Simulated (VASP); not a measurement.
**Ba3Be: single point with PBEsol**

The system is Ba3Be.

```
Be Ba
1.0
     5.39716    0.00000    0.00000
     0.00000    5.39716    0.00000
     0.00000    0.00000    5.39716
Be Ba
1 3
Direct
  0.00000 0.00000 0.00000
  0.00000 0.50000 0.50000
  0.50000 0.00000 0.50000
  0.50000 0.50000 0.00000
```

```yaml
Program: VASP 6.6.1
Task: single point
Functional: PBEsol
Potentials_or_basis: VASP PAW PBE potentials, release 64 (Be, Ba_sv)
Cutoff: 600 eV
k_mesh: 3 × 3 × 3
Occupations: gaussian, width 0.1 eV
Spin: no spin polarisation
```

| Quantity | Value |
| --- | --- |
| Pressure | 0.3 GPa |
| Band gap on the k mesh | zero (bands 16 and 17 overlap by 0.32 eV) |

Levels at points of the mesh, in eV from the Fermi level:
| k point | band 14 | band 15 | band 16 | band 17 | band 18 | band 19 |
| --- | --- | --- | --- | --- | --- | --- |
| (0.00, 0.00, 0.00) | -1.97 | -0.16 | -0.16 | -0.04 | -0.04 | -0.04 |

It took 19 s on 1 thread of Intel Xeon 8481C (shared host), peak memory 0.31 GiB.

Caveat: the k points lie up to 0.39 Å⁻¹ apart; the PAW data sets were made with another functional, which shifts forces and pressure a little; spin-orbit coupling is left out, which moves the levels of the heavy elements.
